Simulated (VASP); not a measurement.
# CaCoC4N4 (P-43m) in VASP: single point with PBE

Aim: the single point of CaCoC4N4 with PBE.

Program: VASP 6.6.1. These are calculated values, not measurements. Logs are shortened: lines on timing, memory, paths and dates and some standing lists are left out, and cuts for length are marked.

## (1) The cell of the first run

The structure is cubic, space group P-43m (No. 215). The conventional cell has a = 6.292 Å, b = 6.292 Å, c = 6.292 Å, α = 90.00°, β = 90.00°, γ = 90.00°. Within 3.1 Å of Ca (site symmetry -43m) lie 4 N at 2.35 Å. Co (site symmetry -43m) has 4 C at 1.93 Å within 2.6 Å. Within 1.6 Å of C (site symmetry 3m) lie 1 N at 1.17 Å. Within 1.6 Å of N (site symmetry 3m) lie 1 C at 1.17 Å.

## (2) Single point, PBE, collinear spin, ferromagnetic start

Contents of INCAR:

```
SYSTEM = CaCoC4N4
ALGO     = Normal         ! electronic algorithm
EDIFF    = 1E-7           ! SCF threshold, eV
ENCUT    = 520            ! plane-wave cutoff, eV
GGA      = PE             ! functional
ISIF     = 2              ! what is computed and relaxed
ISMEAR   = 0              ! smearing method
ISPIN    = 2              ! spin polarisation
LASPH    = .TRUE.         ! aspherical terms in the spheres
LCHARG   = .FALSE.        ! write CHGCAR
LMAXMIX  = 4              ! l up to which the mixer works
LORBIT   = 11             ! projections on sites
LREAL    = .FALSE.        ! projectors in reciprocal space
LWAVE    = .FALSE.        ! write WAVECAR
MAGMOM   = 0 2.15 0 0 0 0 0 0 0 0 ! initial moments
NBANDS   = 42             ! bands
NELM     = 150            ! most SCF steps
PREC     = Accurate       ! precision mode
SIGMA    = 0.02           ! smearing width, eV
```

Contents of KPOINTS:

```
k-points
0
G
  6 6 6
  0 0 0
```

Contents of POSCAR:

```
CaCoC4N4
1.0
    6.2915490824      0.0000000000      0.0000000000
    0.0000000000      6.2915490824      0.0000000000
    0.0000000000      0.0000000000      6.2915490824
Ca Co C N
1 1 4 4
Direct
    0.5000000000      0.5000000000      0.5000000000
    0.0000000000      0.0000000000      0.0000000000
    0.1770227093      0.1770227093      0.1770227093
    0.1770227093      0.8229772907      0.8229772907
    0.8229772907      0.1770227093      0.8229772907
    0.8229772907      0.8229772907      0.1770227093
    0.2844775219      0.2844775219      0.2844775219
    0.2844775219      0.7155224781      0.7155224781
    0.7155224781      0.2844775219      0.7155224781
    0.7155224781      0.7155224781      0.2844775219
```

Potentials or basis: VASP PAW PBE potentials, release 64 (Ca_sv, Co, C, N).

Command:

```
$ cat potpaw_PBE.64/Ca_sv/POTCAR potpaw_PBE.64/Co/POTCAR potpaw_PBE.64/C/POTCAR potpaw_PBE.64/N/POTCAR > POTCAR
$ mpirun -np 1 vasp_std > vasp.out
```

OUTCAR:

```text
SYSTEM = CaCoC4N4
   EDIFF = 1E-7
   ENCUT = 520
   GGA = PE
   ISIF = 2
   ISMEAR = 0
   ISPIN = 2
   LASPH = .TRUE.
   LORBIT = 11
   LREAL = .FALSE.
   NELM = 150
   PREC = Accurate

 ion  position               nearest neighbor table
   1  0.500  0.500  0.500-   7 2.35   8 2.35   9 2.35  10 2.35
   2  0.000  0.000  0.000-   3 1.93   4 1.93   5 1.93   6 1.93
   3  0.177  0.177  0.177-   7 1.17   2 1.93
   4  0.177  0.823  0.823-   8 1.17   2 1.93
   5  0.823  0.177  0.823-   9 1.17   2 1.93
   6  0.823  0.823  0.177-  10 1.17   2 1.93
   7  0.284  0.284  0.284-   3 1.17   1 2.35
   8  0.284  0.716  0.716-   4 1.17   1 2.35
   9  0.716  0.284  0.716-   5 1.17   1 2.35
  10  0.716  0.716  0.284-   6 1.17   1 2.35

  LATTYP: Found a simple cubic cell.
 ALAT       =     6.2915490824

  Lattice vectors:

 A1 = (   6.2915490824,   0.0000000000,   0.0000000000)
 A2 = (   0.0000000000,   6.2915490824,   0.0000000000)
 A3 = (   0.0000000000,   0.0000000000,   6.2915490824)

Analysis of symmetry for initial positions (statically):
=====================================================================
 Subroutine PRICEL returns:
 Original cell was already a primitive cell.

 Routine SETGRP: Setting up the symmetry group for a
 simple cubic supercell.

 Subroutine GETGRP returns: Found 24 space group operations
 (whereof 24 operations were pure point group operations)
 out of a pool of 48 trial point group operations.

The static configuration has the point symmetry T_d .

Analysis of symmetry for dynamics (positions and initial velocities):
=====================================================================
 Subroutine PRICEL returns:
 Original cell was already a primitive cell.

 Routine SETGRP: Setting up the symmetry group for a
 simple cubic supercell.

 Subroutine GETGRP returns: Found 24 space group operations
 (whereof 24 operations were pure point group operations)
 out of a pool of 48 trial point group operations.

The dynamic configuration has the point symmetry T_d .

Analysis of structural, dynamic, and magnetic symmetry:
=====================================================================
 Subroutine PRICEL returns:
 Original cell was already a primitive cell.

 Routine SETGRP: Setting up the symmetry group for a
 simple cubic supercell.

 Subroutine GETGRP returns: Found 24 space group operations
 (whereof 24 operations were pure point group operations)
 out of a pool of 48 trial point group operations.

The overall configuration has the point symmetry T_d .

 Subroutine INISYM returns: Found 24 space group operations
 (whereof 24 operations are pure point group operations),
 and found     1 'primitive' translations

----------------------------------------------------------------------------------------

                                     Primitive cell

  volume of cell :     249.0421

  direct lattice vectors                    reciprocal lattice vectors
     6.291549082  0.000000000  0.000000000     0.158943368  0.000000000  0.000000000
     0.000000000  6.291549082  0.000000000     0.000000000  0.158943368  0.000000000
     0.000000000  0.000000000  6.291549082     0.000000000  0.000000000  0.158943368

  length of vectors
     6.291549082  6.291549082  6.291549082     0.158943368  0.158943368  0.158943368

  position of ions in fractional coordinates (direct lattice)
     0.500000000  0.500000000  0.500000000
     0.000000000  0.000000000  0.000000000
     0.177022709  0.177022709  0.177022709
     0.177022709  0.822977291  0.822977291
     0.822977291  0.177022709  0.822977291
     0.822977291  0.822977291  0.177022709
     0.284477522  0.284477522  0.284477522
     0.284477522  0.715522478  0.715522478
     0.715522478  0.284477522  0.715522478
     0.715522478  0.715522478  0.284477522

  ion indices of the primitive-cell ions
   primitive index   ion index
                 1           1
                 2           2
                 3           3
                 4           4
                 5           5
                 6           6
                 7           7
                 8           8
                 9           9
                10          10

----------------------------------------------------------------------------------------

 KPOINTS: k-points

Automatic generation of k-mesh.
 Grid dimensions read from file:
 generate k-points for:    6    6    6

 Generating k-lattice:

  Cartesian coordinates                     Fractional coordinates (reciprocal lattice)
     0.026490561  0.000000000  0.000000000     0.166666667  0.000000000  0.000000000
     0.000000000  0.026490561  0.000000000     0.000000000  0.166666667  0.000000000
     0.000000000  0.000000000  0.026490561     0.000000000  0.000000000  0.166666667

  Length of vectors
     0.026490561  0.026490561  0.026490561

  Shift w.r.t. Gamma in fractional coordinates (k-lattice)
     0.000000000  0.000000000  0.000000000

 Subroutine IBZKPT returns following result:
 ===========================================

 Found     20 irreducible k-points:

 Following reciprocal coordinates:
            Coordinates               Weight
  0.000000  0.000000  0.000000      1.000000
  0.166667  0.000000  0.000000      6.000000
  0.333333  0.000000  0.000000      6.000000
  0.500000  0.000000  0.000000      3.000000
  0.166667  0.166667  0.000000     12.000000
  0.333333  0.166667  0.000000     24.000000
[... 12 lines left out ...]
  0.500000  0.500000  0.333333      6.000000
  0.500000  0.500000  0.500000      1.000000
   k-points           NKPTS =     20   k-points in BZ     NKDIM =     20   number of bands    NBANDS=     42
   number of dos      NEDOS =    301   number of ions     NIONS =     10
   total plane-waves  NPLWV = 110592
   dimension x,y,z NGX =    48 NGY =   48 NGZ =   48
   dimension x,y,z NGXF=    96 NGYF=   96 NGZF=   96
   ions per type =               1   1   4   4
   NGX,Y,Z   is equivalent  to a cutoff of  12.68, 12.68, 12.68 a.u.
   NGXF,Y,Z  is equivalent  to a cutoff of  25.37, 25.37, 25.37 a.u.
 SYSTEM =  CaCoC4N4
   PREC   = accura    normal or accurate (medium, high low for compatibility)
   ISTART =      0    job   : 0-new  1-cont  2-samecut
   ICHARG =      2    charge: 1-file 2-atom 10-const
   ISPIN  =      2    spin polarized calculation?
   LNONCOLLINEAR =      F non collinear calculations
   LSORBIT =      F    spin-orbit coupling
   LASPH  =      T    aspherical Exc in radial PAW
   ENCUT  =  520.0 eV  38.22 Ry    6.18 a.u.  11.70 11.70 11.70*2*pi/ulx,y,z
   NELM   =    150;   NELMIN=  2; NELMDL= -5     # of ELM steps
   EDIFF  = 0.1E-06   stopping-criterion for ELM
   LREAL  =      F    real-space projection
   EDIFFG = 0.1E-05   stopping-criterion for IOM
   NSW    =      0    number of steps for IOM
   IBRION =     -1    ionic relax: 0-MD 1-quasi-New 2-CG
   NFREE  =      0    steps in history (QN), initial steepest desc. (CG)
   ISIF   =      2    stress and relaxation
   ISYM   =      2    0-nonsym 1-usesym 2-fastsym
   POTIM  = 0.5000    time-step for ionic-motion
   TEBEG  =    0.0;   TEEND  =   0.0 temperature during run
   PSTRESS=    0.0 pullay stress
   NELECT =      55.0000    total number of electrons
   NUPDOWN=      -1.0000    fix difference up-down
   EMIN   =  10.00;   EMAX   =-10.00  energy-range for DOS
   EFERMI =   0.00;   METHOD = LEGACY
   ISMEAR =     0;   SIGMA  =   0.02  broadening in eV -4-tet -1-fermi 0-gaus
   EFERMI_NEDOS =   21; number of points for ismear=-14 and -15
   IALGO  =     38    algorithm
   IMIX   =      4    mixing-type and parameters
     AMIX     =   0.40;   BMIX     =  1.00
     AMIX_MAG =   1.60;   BMIX_MAG =  1.00
  volume/ion in A,a.u.               =      24.90       168.06
  Fermi-wavevector in a.u.,A,eV,Ry     =   0.989551  1.869980 13.322974  0.979211
  Thomas-Fermi vector in A             =   2.121158
   LORBIT       =     11    0 simple, 1 ext, 2 COOP (PROOUT), +10 PAW based schemes
   GGA     = PE    functional components
   LHFCALC =     F    Hartree Fock is set to
   AEXX    =    0.0000 exact exchange contribution
   IVDW    =     0    specifies the selected vdW correction
   LEPSILON=     F    determine dielectric tensor
   LRPA    =     F    only Hartree local field effects (RPA)
 spin polarized calculation
 Gauss-broadening in eV      SIGMA  =   0.02
  energy-cutoff  :      520.00
  volume of cell :      249.04
 maximum number of plane-waves:      6776
 NGX is ok and might be reduce to    48

 number of electron      54.9999994 magnetization       3.0000031

 Free energy of the ion-electron system (eV)
  ---------------------------------------------------
  ext. energy  EPLUGINS =         0.00000000
  ---------------------------------------------------
  free energy    TOTEN  =       -78.82162184 eV

  energy without entropy =      -78.82162184  energy(sigma->0) =      -78.82162184

 E-fermi :  -2.3259     XC(G=0):  -6.3961

 val. band max:       -2.5225079447   @ k =   0.5000   0.5000   0.0000
 cond. band min:      -0.9391370736   @ k =   0.5000   0.0000   0.0000
 fundamental gap:      1.5833708711
 Fermi energy:        -2.3259277708

 spin component 1

 k-point     1 :       0.0000    0.0000    0.0000
  band No.  band energies     occupation
      1     -41.4067      1.00000
      2     -22.4737      1.00000
      3     -22.4737      1.00000
      4     -22.4737      1.00000
      5     -18.8971      1.00000
      6     -18.8146      1.00000
[... 31 lines left out ...]
     38       4.0068      0.00000
     39       4.7451      0.00000
[... 796 lines left out ...]
     38       4.2433      0.00000
     39       4.2433      0.00000
 Fermi energy:        -2.3259277708

 spin component 2

 k-point     1 :       0.0000    0.0000    0.0000
  band No.  band energies     occupation
      1     -41.4030      1.00000
      2     -22.4686      1.00000
      3     -22.4686      1.00000
      4     -22.4686      1.00000
      5     -18.7987      1.00000
      6     -18.7176      1.00000
[... 31 lines left out ...]
     38       4.1344      0.00000
     39       4.8570      0.00000
[... 796 lines left out ...]
     38       4.4167      0.00000
     39       4.4168      0.00000
 [bands above 39 left out]

------------------------ aborting loop because EDIFF is reached ----------------------------------------

  FORCE on cell =-STRESS in cart. coord.  units (eV):
  Direction    XX          YY          ZZ          XY          YZ          ZX
  --------------------------------------------------------------------------------------
  -------------------------------------------------------------------------------------
  Total        0.5874351      0.5874351      0.5874351     -0.0000000     -0.0000000     -0.0000000
  in kB        3.7791811      3.7791811      3.7791811     -0.0000000     -0.0000000     -0.0000000
  external PRESSURE =       3.7791811 kB  Pullay stress =       0.0000000 kB

 VOLUME and BASIS-vectors are now :
 -----------------------------------------------------------------------------
  energy-cutoff  :      520.00
  volume of cell :      249.04
      direct lattice vectors                 reciprocal lattice vectors
     6.291549082  0.000000000  0.000000000     0.158943368  0.000000000  0.000000000
     0.000000000  6.291549082  0.000000000     0.000000000  0.158943368  0.000000000
     0.000000000  0.000000000  6.291549082     0.000000000  0.000000000  0.158943368

 POSITION                                       TOTAL-FORCE (eV/Angst)
 -----------------------------------------------------------------------------------
      3.14577      3.14577      3.14577         0.000000     -0.000000     -0.000000
      0.00000      0.00000      0.00000         0.000000     -0.000000     -0.000000
      1.11375      1.11375      1.11375        -0.206413     -0.206413     -0.206413
      1.11375      5.17780      5.17780        -0.206413      0.206413      0.206413
      5.17780      1.11375      5.17780         0.206413     -0.206413      0.206413
      5.17780      5.17780      1.11375         0.206413      0.206413     -0.206413
      1.78980      1.78980      1.78980         0.194427      0.194427      0.194427
      1.78980      4.50174      4.50174         0.194427     -0.194427     -0.194427
      4.50174      1.78980      4.50174        -0.194427      0.194427     -0.194427
      4.50174      4.50174      1.78980        -0.194427     -0.194427      0.194427
 -----------------------------------------------------------------------------------
    total drift:                               -0.000000     -0.000000     -0.000000

  FREE ENERGIE OF THE ION-ELECTRON SYSTEM (eV)
  ---------------------------------------------------
  free  energy   TOTEN  =       -78.8216218369 eV

  energy  without entropy=      -78.8216218369  energy(sigma->0) =      -78.82162184

 total charge

# of ion       s       p       d       tot
------------------------------------------
    1        2.031   5.864   0.209   8.104
    2        0.483   0.666   7.128   8.277
    3        0.964   1.627   0.000   2.591
    4        0.964   1.627   0.000   2.591
    5        0.964   1.627   0.000   2.591
    6        0.964   1.627   0.000   2.591
    7        1.312   2.575   0.000   3.887
    8        1.312   2.575   0.000   3.887
    9        1.312   2.575   0.000   3.887
   10        1.312   2.575   0.000   3.887
--------------------------------------------------
tot         11.616  23.340   7.337  42.292

 magnetization (x)

# of ion       s       p       d       tot
------------------------------------------
    1        0.000   0.001   0.003   0.004
    2        0.012   0.149   2.044   2.205
    3        0.013   0.016   0.000   0.029
    4        0.013   0.016   0.000   0.029
    5        0.013   0.016   0.000   0.029
    6        0.013   0.016   0.000   0.029
    7        0.003   0.054   0.000   0.057
    8        0.003   0.054   0.000   0.057
    9        0.003   0.054   0.000   0.057
   10        0.003   0.054   0.000   0.057
--------------------------------------------------
tot          0.078   0.428   2.047   2.554
```

Wall time 24 min (1 thread of Intel Xeon 8259CL, shared host); peak memory 0.63 GiB.

Results:

| Property | Result |
| --- | --- |
| Free energy | -78.8216 eV |
| Pressure | 0.4 GPa |
| Largest force | 0.358 eV/Å |
| Band gap on the k mesh | 1.58 eV (least direct gap 1.59 eV) |
| Net moment | 3.00 μB per cell |
| Site moments | Ca +0.00; Co +2.21; C +0.03; N +0.06 μB |
| Valence electrons inside the program's atomic spheres | Ca 8.10; Co 8.28; C 2.59; N 3.89 |

Forces in eV/Å, atoms in the order of the input:
```
Ca   0.000  0.000  0.000
Co   0.000  0.000  0.000
C   -0.206 -0.206 -0.206
C   -0.206  0.206  0.206
C    0.206 -0.206  0.206
C    0.206  0.206 -0.206
N    0.194  0.194  0.194
N    0.194 -0.194 -0.194
N   -0.194  0.194 -0.194
N   -0.194 -0.194  0.194
```

Levels at points of the mesh, in eV from the valence-band top:
Spin up:
```
           k point  band 26  band 27  band 28  band 29  band 30  band 31  band 32  band 33
(0.00, 0.00, 0.00)    -1.13    -0.24    -0.24    -0.24     4.55     4.55     4.55     4.82
(0.50, 0.00, 0.00)    -1.05    -0.27    -0.22    -0.22     4.61     4.90     4.90     5.04
(0.50, 0.50, 0.00)    -1.01    -0.29    -0.20    -0.20     4.61     5.07     5.13     5.33
(0.50, 0.50, 0.50)    -1.06    -0.24    -0.24    -0.24     4.83     4.83     5.04     5.04
```
Spin down:
```
           k point  band 24  band 25  band 26  band 27  band 28  band 29
(0.00, 0.00, 0.00)    -2.22    -0.08    -0.08     1.58     1.58     1.58
(0.50, 0.00, 0.00)    -2.22    -0.06    -0.01     1.58     1.64     1.64
(0.50, 0.50, 0.00)    -2.21    -0.04     0.00     1.60     1.68     1.68
(0.50, 0.50, 0.50)    -2.13    -0.05    -0.05     1.65     1.66     1.66
```

Caveat: a cell with one magnetic atom can't hold antiferromagnetic order, which such compounds often take. A k mesh can miss the band edges.
